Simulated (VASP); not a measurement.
Input of a VASP 6.6.1 run:

POSCAR

```
WS2
1.0
    3.1800000000      0.0000000000      0.0000000000
   -1.5900000000      2.7539607840      0.0000000000
    0.0000000000      0.0000000000     12.5000000000
W S
2 4
Direct
    0.3333333333      0.6666666667      0.2500000000
    0.6666666667      0.3333333333      0.7500000000
    0.3333333333      0.6666666667      0.6254356969
    0.6666666667      0.3333333333      0.1254356969
    0.3333333333      0.6666666667      0.8745643031
    0.6666666667      0.3333333333      0.3745643031
```

The input INCAR.step1:

```
PREC = Accurate
ENCUT = 550
ISMEAR = 0
SIGMA = 0.01
LREAL = F
LASPH = T
NELM = 120
NBANDS = 35
GGA = PE
ALGO = Normal
EDIFF = 1E-5
LWAVE = T
LCHARG = F
GGA_COMPAT = F
```

File INCAR.step2:

```
PREC = Accurate
ENCUT = 550
EDIFF = 1E-6
ISMEAR = 0
SIGMA = 0.01
LREAL = F
LASPH = T
NELM = 120
ALGO = Normal
ISIF = 2
LWAVE = F
LCHARG = T
METAGGA = R2SCAN
LMIXTAU = T
LELF = T
LVHAR = T
NBANDS = 35
ISTART = 1
GGA_COMPAT = F
```

Contents of KPOINTS:

```
Automatic mesh
0
Gamma
  10 10 3
```

Potentials or basis: VASP PAW PBE potentials, release 64 (W_sv, S).

The run is started by

```sh
$ cat potpaw_PBE.64/W_sv/POTCAR potpaw_PBE.64/S/POTCAR > POTCAR
$ cp INCAR.step1 INCAR
$ mpirun -np 1 vasp_std > vasp.out
$ cp INCAR.step2 INCAR
$ mpirun -np 1 vasp_std > vasp.out
```

Task: Estimate the band gap on the k mesh.

Result: 1.24 eV (least direct gap 2.21 eV).

Task: Predict the largest force.

Result: 0.022 eV/Å.

Task: Predict the pressure.

Result: 1.0 GPa.

Forces in eV/Å, atoms in the order of the input:
```
W    0.000  0.000  0.000
W    0.000  0.000  0.000
S    0.000  0.000 -0.022
S    0.000  0.000 -0.022
S    0.000  0.000  0.022
S    0.000  0.000  0.022
```

Caveat: the PAW data sets were made with another functional, which shifts forces and pressure a little; spin-orbit coupling is left out, which moves the levels of the heavy elements. r2SCAN opens gaps a little over a GGA but as a rule still falls short of measured ones.

Run time: the r2SCAN single point behind this (6 atoms in its input) took 10 min of wall time on one MPI rank of Intel Xeon 8481C. The host was shared with other jobs.
